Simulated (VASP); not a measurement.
# SiW6 in VASP: a series of runs

SiW6 is run at these levels: PBE+D3(BJ); tasks: single point.

Everything below comes from runs of VASP 6.6.1. Logs are shortened: lines on timing, memory, paths and dates and some standing lists are left out, and cuts for length are marked.

## 1. The cell of the first run

The cell holds a slab with vacuum, 7 atoms: a = 4.468 Å, b = 4.468 Å, c = 21.726 Å, α = 90.00°, β = 90.00°, γ = 120.00°.

## 2. Single point, PBE+D3(BJ)

Contents of INCAR:

```
SYSTEM = SiW6
ALGO = Normal ; DIPOL = 0.5 0.5 0.316
EDIFF = 1E-6 ; ENCUT = 520
GGA = PE ; IDIPOL = 3
ISIF = 2 ; ISMEAR = 0
IVDW = 12 ; LASPH = .TRUE.
LCHARG = .FALSE. ; LDIPOL = .TRUE.
LREAL = .FALSE. ; LWAVE = .FALSE.
NBANDS = 53 ; NELM = 100
PREC = Accurate ; SIGMA = 0.1
```

Contents of KPOINTS:

```
k-points
0
G
  6 6 1
  0 0 0
```

Contents of POSCAR:

```
SiW6
1.0
    4.4682526324      0.0000000000      0.0000000000
   -2.2341263162      3.8696202902      0.0000000000
    0.0000000000      0.0000000000     21.7259061349
W Si
6 1
Direct
    0.6666666667      0.3333333333      0.1841119986
    0.3333333333      0.6666666667      0.2260931360
    0.0000000000      0.0000000000      0.2680742733
    0.6666666667      0.3333333333      0.3070897866
    0.3333333333      0.6666666667      0.3466976876
    0.0000000000      0.0000000000      0.3832248047
    0.8888888889      0.4444444444      0.4982948038
```

Potentials or basis: VASP PAW PBE potentials, release 64 (W_sv, Si).

Command:

```
cat potpaw_PBE.64/W_sv/POTCAR potpaw_PBE.64/Si/POTCAR > POTCAR
mpirun -np 1 vasp_std > vasp.out
```

OUTCAR:

```text
SYSTEM = SiW6
   EDIFF = 1E-6
   ENCUT = 520
   GGA = PE
   ISIF = 2
   ISMEAR = 0
   IVDW = 12
   LASPH = .TRUE.
   LREAL = .FALSE.
   NELM = 100
   PREC = Accurate
 IVDW          = 12

 ion  position               nearest neighbor table
   1  0.667  0.333  0.184-   4 2.67   2 2.74   2 2.74   2 2.74   3 3.16   3 3.16   3 3.16
   2  0.333  0.667  0.226-   5 2.62   3 2.74   3 2.74   3 2.74   1 2.74   1 2.74   1 2.74   4 3.12
                             4 3.12   4 3.12
   3  0.000  0.000  0.268-   6 2.50   4 2.72   4 2.72   4 2.72   2 2.74   2 2.74   2 2.74   5 3.09
                             5 3.09   5 3.09   1 3.16   1 3.16   1 3.16
   4  0.667  0.333  0.307-   1 2.67   3 2.72   3 2.72   3 2.72   5 2.72   5 2.72   5 2.72   6 3.06
                             6 3.06   6 3.06   2 3.12   2 3.12   2 3.12
   5  0.333  0.667  0.347-   2 2.62   6 2.70   6 2.70   6 2.70   4 2.72   4 2.72   4 2.72   3 3.09
                             3 3.09   3 3.09
   6  0.000  0.000  0.383-   3 2.50   5 2.70   5 2.70   5 2.70   4 3.06   4 3.06   4 3.06
   7  0.889  0.444  0.498-

  LATTYP: Found a hexagonal cell.
 ALAT       =     4.4682526324
 C/A-ratio  =     4.8622824004

  Lattice vectors:

 A1 = (   4.4682526324,   0.0000000000,   0.0000000000)
 A2 = (  -2.2341263162,   3.8696202902,   0.0000000000)
 A3 = (   0.0000000000,   0.0000000000,  21.7259061349)

Analysis of symmetry for initial positions (statically):
=====================================================================
 Subroutine PRICEL returns:
 Original cell was already a primitive cell.

 Routine SETGRP: Setting up the symmetry group for a
 hexagonal supercell.

 Subroutine GETGRP returns: Found  2 space group operations
 (whereof  2 operations were pure point group operations)
 out of a pool of 24 trial point group operations.

The static configuration has the point symmetry C_1h.

Analysis of symmetry for dynamics (positions and initial velocities):
=====================================================================
 Subroutine PRICEL returns:
 Original cell was already a primitive cell.

 Routine SETGRP: Setting up the symmetry group for a
 hexagonal supercell.

 Subroutine GETGRP returns: Found  2 space group operations
 (whereof  2 operations were pure point group operations)
 out of a pool of 24 trial point group operations.

The dynamic configuration has the point symmetry C_1h.

 Subroutine INISYM returns: Found  2 space group operations
 (whereof  2 operations are pure point group operations),
 and found     1 'primitive' translations

----------------------------------------------------------------------------------------

                                     Primitive cell

  volume of cell :     375.6505

  direct lattice vectors                    reciprocal lattice vectors
     4.468252632  0.000000000  0.000000000     0.223801133  0.129211644  0.000000000
    -2.234126316  3.869620290  0.000000000     0.000000000  0.258423288  0.000000000
     0.000000000  0.000000000 21.725906135     0.000000000  0.000000000  0.046028000

  length of vectors
     4.468252632  4.468252632 21.725906135     0.258423288  0.258423288  0.046028000

  position of ions in fractional coordinates (direct lattice)
     0.666666667  0.333333333  0.184111999
     0.333333333  0.666666667  0.226093136
     0.000000000  0.000000000  0.268074273
     0.666666667  0.333333333  0.307089787
     0.333333333  0.666666667  0.346697688
     0.000000000  0.000000000  0.383224805
     0.888888889  0.444444444  0.498294804

  ion indices of the primitive-cell ions
   primitive index   ion index
                 1           1
                 2           2
                 3           3
                 4           4
                 5           5
                 6           6
                 7           7

----------------------------------------------------------------------------------------

 KPOINTS: k-points

Automatic generation of k-mesh.
 Grid dimensions read from file:
 generate k-points for:    6    6    1

 Generating k-lattice:

  Cartesian coordinates                     Fractional coordinates (reciprocal lattice)
     0.037300189  0.021535274  0.000000000     0.166666667  0.000000000  0.000000000
     0.000000000  0.043070548  0.000000000     0.000000000  0.166666667  0.000000000
     0.000000000  0.000000000  0.046028000     0.000000000  0.000000000  1.000000000

  Length of vectors
     0.043070548  0.043070548  0.046028000

  Shift w.r.t. Gamma in fractional coordinates (k-lattice)
     0.000000000  0.000000000  0.000000000

 Subroutine IBZKPT returns following result:
 ===========================================

 Found     13 irreducible k-points:

 Following reciprocal coordinates:
            Coordinates               Weight
  0.000000  0.000000  0.000000      1.000000
  0.166667 -0.000000  0.000000      2.000000
  0.000000  0.166667  0.000000      4.000000
  0.333333 -0.000000  0.000000      2.000000
  0.000000  0.333333  0.000000      4.000000
  0.500000 -0.000000  0.000000      1.000000
  0.000000  0.500000  0.000000      2.000000
  0.166667  0.166667  0.000000      4.000000
 -0.166667  0.333333  0.000000      2.000000
  0.333333  0.166667  0.000000      4.000000
 -0.166667  0.500000  0.000000      4.000000
  0.500000  0.333333  0.000000      4.000000
  0.333333  0.333333  0.000000      2.000000
   k-points           NKPTS =     13   k-points in BZ     NKDIM =     13   number of bands    NBANDS=     53
   number of dos      NEDOS =    301   number of ions     NIONS =      7
   total plane-waves  NPLWV = 209952
   dimension x,y,z NGX =    36 NGY =   36 NGZ =  162
   dimension x,y,z NGXF=    72 NGYF=   72 NGZF=  324
   ions per type =               6   1
   NGX,Y,Z   is equivalent  to a cutoff of  13.39, 13.39, 12.40 a.u.
   NGXF,Y,Z  is equivalent  to a cutoff of  26.79, 26.79, 24.79 a.u.
 SYSTEM =  SiW6
   PREC   = accura    normal or accurate (medium, high low for compatibility)
   ISTART =      0    job   : 0-new  1-cont  2-samecut
   ICHARG =      2    charge: 1-file 2-atom 10-const
   ISPIN  =      1    spin polarized calculation?
   LNONCOLLINEAR =      F non collinear calculations
   LSORBIT =      F    spin-orbit coupling
   LASPH  =      T    aspherical Exc in radial PAW
   ENCUT  =  520.0 eV  38.22 Ry    6.18 a.u.   8.31  8.31 40.40*2*pi/ulx,y,z
   NELM   =    100;   NELMIN=  2; NELMDL= -5     # of ELM steps
   EDIFF  = 0.1E-05   stopping-criterion for ELM
   LREAL  =      F    real-space projection
   EDIFFG = 0.1E-04   stopping-criterion for IOM
   NSW    =      0    number of steps for IOM
   IBRION =     -1    ionic relax: 0-MD 1-quasi-New 2-CG
   NFREE  =      0    steps in history (QN), initial steepest desc. (CG)
   ISIF   =      2    stress and relaxation
   ISYM   =      2    0-nonsym 1-usesym 2-fastsym
   POTIM  = 0.5000    time-step for ionic-motion
   TEBEG  =    0.0;   TEEND  =   0.0 temperature during run
   PSTRESS=    0.0 pullay stress
   NELECT =      88.0000    total number of electrons
   NUPDOWN=      -1.0000    fix difference up-down
   EMIN   =  10.00;   EMAX   =-10.00  energy-range for DOS
   EFERMI =   0.00;   METHOD = LEGACY
   ISMEAR =     0;   SIGMA  =   0.10  broadening in eV -4-tet -1-fermi 0-gaus
   EFERMI_NEDOS =   21; number of points for ismear=-14 and -15
   IALGO  =     38    algorithm
   IMIX   =      4    mixing-type and parameters
     AMIX     =   0.40;   BMIX     =  1.00
     AMIX_MAG =   1.60;   BMIX_MAG =  1.00
  volume/ion in A,a.u.               =      53.66       362.14
  Fermi-wavevector in a.u.,A,eV,Ry     =   1.009193  1.907099 13.857143  1.018471
  Thomas-Fermi vector in A             =   2.142107
   LORBIT       =      0    0 simple, 1 ext, 2 COOP (PROOUT), +10 PAW based schemes
   GGA     = PE    functional components
   LHFCALC =     F    Hartree Fock is set to
   AEXX    =    0.0000 exact exchange contribution
   IVDW    =    12    specifies the selected vdW correction
   LEPSILON=     F    determine dielectric tensor
   LRPA    =     F    only Hartree local field effects (RPA)
 non-spin polarized calculation
 Gauss-broadening in eV      SIGMA  =   0.10
  energy-cutoff  :      520.00
  volume of cell :      375.65
 maximum number of plane-waves:     10145
 NGX is ok and might be reduce to    36

 dipolmoment           0.000000      0.000000     -0.159503 electrons x Angstroem

 number of electron      88.0000002 magnetization

 dipolmoment           0.000000      0.000000      0.049825 electrons x Angstroem

 Free energy of the ion-electron system (eV)
  ---------------------------------------------------
  ext. energy  EPLUGINS =         0.00000000
  ---------------------------------------------------
  free energy    TOTEN  =       -73.03693525 eV

  energy without entropy =      -72.99668666  energy(sigma->0) =      -73.01681096

 E-fermi :   0.3309     XC(G=0):  -5.2919

 val. band max:        0.3242825007   @ k =   0.5000  -0.0000   0.0000
 cond. band min:       0.3466896387   @ k =   0.0000   0.5000   0.0000
 fundamental gap:      0.0224071379
 Fermi energy:         0.3308801307

 k-point     1 :       0.0000    0.0000    0.0000
  band No.  band energies     occupation
      1     -73.6801      2.00000
      2     -73.5544      2.00000
      3     -73.5543      2.00000
      4     -73.4627      2.00000
      5     -73.3721      2.00000
      6     -73.3010      2.00000
[... 45 lines left out ...]
     52       2.7549      0.00000
     53       2.8583      0.00000

 k-point     2 :       0.1667   -0.0000    0.0000
  band No.  band energies     occupation
      1     -73.6717      2.00000
      2     -73.5591      2.00000
      3     -73.5526      2.00000
      4     -73.4584      2.00000
      5     -73.3783      2.00000
      6     -73.3048      2.00000
[... 45 lines left out ...]
     52       2.6538      0.00000
     53       2.9564      0.00000
[... 558 lines left out ...]
     52       2.2231      0.00000
     53       2.4371      0.00000

 k-point    13 :       0.3333    0.3333    0.0000
  band No.  band energies     occupation
      1     -73.6336      2.00000
      2     -73.5826      2.00000
      3     -73.5466      2.00000
      4     -73.4293      2.00000
      5     -73.4151      2.00000
      6     -73.3186      2.00000
[... 45 lines left out ...]
     52       1.8106      0.00000
     53       2.3020      0.00000

------------------------ aborting loop because EDIFF is reached ----------------------------------------

 vacuum level on the upper side and lower side of the slab       (xc-potential included)         0.078        -0.425

 Edisp (eV)   -2.88289

 E8    (eV) :    -1.5118

  FORCE on cell =-STRESS in cart. coord.  units (eV):
  Direction    XX          YY          ZZ          XY          YZ          ZX
  --------------------------------------------------------------------------------------
  -------------------------------------------------------------------------------------
  Total      -8.29601    -8.54988    -8.34263     0.21986     0.43665     0.75631
  in kB     -35.38308   -36.46585   -35.58192     0.93771     1.86236     3.22571
  external pressure =      -35.81 kB  Pullay stress =        0.00 kB

 VOLUME and BASIS-vectors are now :
 -----------------------------------------------------------------------------
  energy-cutoff  :      520.00
  volume of cell :      375.65
      direct lattice vectors                 reciprocal lattice vectors
     4.468252632  0.000000000  0.000000000     0.223801133  0.129211644  0.000000000
    -2.234126316  3.869620290  0.000000000     0.000000000  0.258423288  0.000000000
     0.000000000  0.000000000 21.725906135     0.000000000  0.000000000  0.046028000

 POSITION                                       TOTAL-FORCE (eV/Angst)
 -----------------------------------------------------------------------------------
      2.23413      1.28987      4.00000         0.145875      0.084221      2.039061
     -0.00000      2.57975      4.91208        -0.057953     -0.033459     -0.717164
      0.00000      0.00000      5.82416        -0.088076     -0.050851     -1.805133
      2.23413      1.28987      6.67180        -0.173866     -0.100382      0.093714
     -0.00000      2.57975      7.53232        -0.080547     -0.046504      1.036341
      0.00000      0.00000      8.32591         0.007501      0.004330      1.518786
      2.97884      1.71983     10.82591         0.247066      0.142644     -2.165605
 -----------------------------------------------------------------------------------
    total drift:                               -0.000040     -0.000023     -0.000074

  FREE ENERGIE OF THE ION-ELECTRON SYSTEM (eV)
  ---------------------------------------------------
  free  energy   TOTEN  =       -75.9198264382 eV

  energy  without entropy=      -75.8795778413  energy(sigma->0) =      -75.89970214

 vacuum level on the upper side and lower side of the slab         4.641         4.131
```

Wall time 30 min (1 thread of Intel Xeon 8259CL, shared host); peak memory 0.57 GiB.

What came out:

| Quantity | Value |
| --- | --- |
| Free energy | -75.9198 eV |
| Largest force | 2.184 eV/Å |
| Band gap on the k mesh | zero (bands 44 and 45 overlap by 0.03 eV) |
| Dispersion energy per atom | -0.412 eV |

Forces on the atoms (eV/Å):
```
W    0.146  0.084  2.039
W   -0.058 -0.033 -0.717
W   -0.088 -0.051 -1.805
W   -0.174 -0.100  0.094
W   -0.081 -0.047  1.036
W    0.008  0.004  1.519
Si   0.247  0.143 -2.166
```

Caveat: spin-orbit coupling is left out, which moves the levels of the heavy elements.

## 3. Single point, PBE+D3(BJ)

Contents of INCAR:

```
SYSTEM = SiW6
ALGO = Normal
DIPOL = 0.5 0.5 0.316
EDIFF = 1E-6
ENCUT = 520
GGA = PE
IDIPOL = 3
ISIF = 2
ISMEAR = 0
IVDW = 12
LASPH = .True.
LCHARG = .False.
LDIPOL = .True.
LREAL = .False.
LWAVE = .False.
NBANDS = 53
NELM = 100
PREC = Accurate
SIGMA = 0.1
```

Contents of KPOINTS:

```
k-points
0
Gamma
  6 6 1
  0 0 0
```

POSCAR: that of step 2 with these lines changed.

```diff
@@ -14,2 +14,2 @@
     0.0000000000      0.0000000000      0.3832248047
-    0.8888888889      0.4444444444      0.4982948038
+    0.1111111111      0.2222222222      0.4982948038
```

Potentials or basis: VASP PAW PBE potentials, release 64 (W_sv, Si).

Command:

```
cat potpaw_PBE.64/W_sv/POTCAR potpaw_PBE.64/Si/POTCAR > POTCAR
mpirun -np 1 vasp_std > vasp.out
```

Run time: 25 min. Hardware: 1 thread of Intel Xeon 8259CL, shared host; peak memory 0.57 GiB.

The run converged. Its results:

| Quantity | Value |
| --- | --- |
| Free energy | -76.1927 eV |
| Largest force | 2.389 eV/Å |
| Band gap on the k mesh | zero (bands 44 and 45 overlap by 0.34 eV) |
| Dispersion energy per atom | -0.408 eV |

Forces in eV/Å, atoms in the order of the input:
```
W    0.000  0.096  2.106
W    0.000 -0.062 -0.650
W    0.000  0.142 -2.385
W    0.000 -0.199 -0.285
W    0.000 -0.393  0.894
W    0.000  0.214  1.857
Si   0.000  0.202 -1.538
```

Levels at points of the mesh, in eV from the Fermi level:
| k point | band 42 | band 43 | band 44 | band 45 | band 46 | band 47 |
| --- | --- | --- | --- | --- | --- | --- |
| (0.00, 0.00, 0.00) | -1.07 | -1.06 | -0.41 | 0.78 | 0.94 | 1.23 |
| (0.50, 0.00, 0.00) | -0.76 | -0.24 | 0.05 | 0.28 | 0.47 | 0.62 |
| (0.00, 0.50, 0.00) | -0.75 | -0.22 | 0.04 | 0.10 | 0.29 | 0.60 |

Caveat: spin-orbit coupling is left out, which moves the levels of the heavy elements.

## 4. Single point, PBE+D3(BJ)

Contents of INCAR:

```
ALGO = Normal
DIPOL = 0.5 0.5 0.316
EDIFF = 1E-6
ENCUT = 520
GGA = PE
IDIPOL = 3
ISIF = 2
ISMEAR = 0
IVDW = 12
LASPH = True
LCHARG = False
LDIPOL = True
LREAL = False
LWAVE = False
NBANDS = 53
NELM = 80
PREC = Accurate
SIGMA = 0.1
```

Contents of KPOINTS:

```
k-points
0
Gamma
  6 6 1
```

POSCAR: that of step 3 with these lines changed.

```diff
@@ -14,2 +14,2 @@
     0.0000000000      0.0000000000      0.3832248047
-    0.1111111111      0.2222222222      0.4982948038
+    0.2222222222      0.1111111111      0.4982948038
```

Command:

```
cat potpaw_PBE.64/W_sv/POTCAR potpaw_PBE.64/Si/POTCAR > POTCAR
mpirun -np 1 vasp_std > vasp.out
```

Run time: 33 min. Hardware: 1 thread of Intel Xeon 8259CL, shared host; peak memory 0.56 GiB.

It converged, with:

```
Free energy                : -76.1584 eV
Largest force              : 2.436 eV/Å
Band gap on the k mesh     : zero (bands 44 and 45 overlap by 0.23 eV)
Dispersion energy per atom : -0.408 eV
```

Forces on the atoms (eV/Å):
```
W    0.032  0.018  2.056
W   -0.101 -0.058 -0.590
W    0.247  0.142 -2.420
W   -0.048 -0.028 -0.178
W   -0.220 -0.127  0.880
W    0.001  0.000  1.787
Si   0.090  0.052 -1.536
```

Levels at points of the mesh, in eV from the Fermi level:
```
           k point  band 40  band 41  band 42  band 43  band 44  band 45  band 46  band 47  band 48  band 49
(0.00, 0.00, 0.00)    -1.23    -1.17    -1.08    -1.07    -0.41     0.75     0.86     1.28     1.60     1.60
(0.50, 0.00, 0.00)    -1.35    -0.95    -0.81    -0.26    -0.01     0.24     0.29     0.74     0.79     1.47
(0.00, 0.50, 0.00)    -1.34    -1.14    -0.76    -0.20     0.04     0.27     0.30     0.66     1.02     1.44
```

Caveat: spin-orbit coupling is left out, which moves the levels of the heavy elements.

## 5. Summary

| cell | gap on the mesh (eV) | largest force (eV/Å) |
| --- | --- | --- |
| as given, atomic positions A | none | 2.18 |
| as given, atomic positions B | none | 2.39 |
| as given, atomic positions C | none | 2.44 |

Alike in all rows: task single point; level PBE+D3(BJ); potentials or basis VASP PAW PBE potentials, release 64 (W_sv, Si); no spin polarisation; k mesh 6 × 6 × 1; cutoff (eV) 520; smearing gaussian 0.1 eV.

Caveats: spin-orbit coupling is left out, which moves the levels of the heavy elements.

Total energies depend on the potentials used, so only differences within one code and one set of settings carry meaning.

The gap in the log of VASP goes by the Fermi energy; the results here count the filled bands.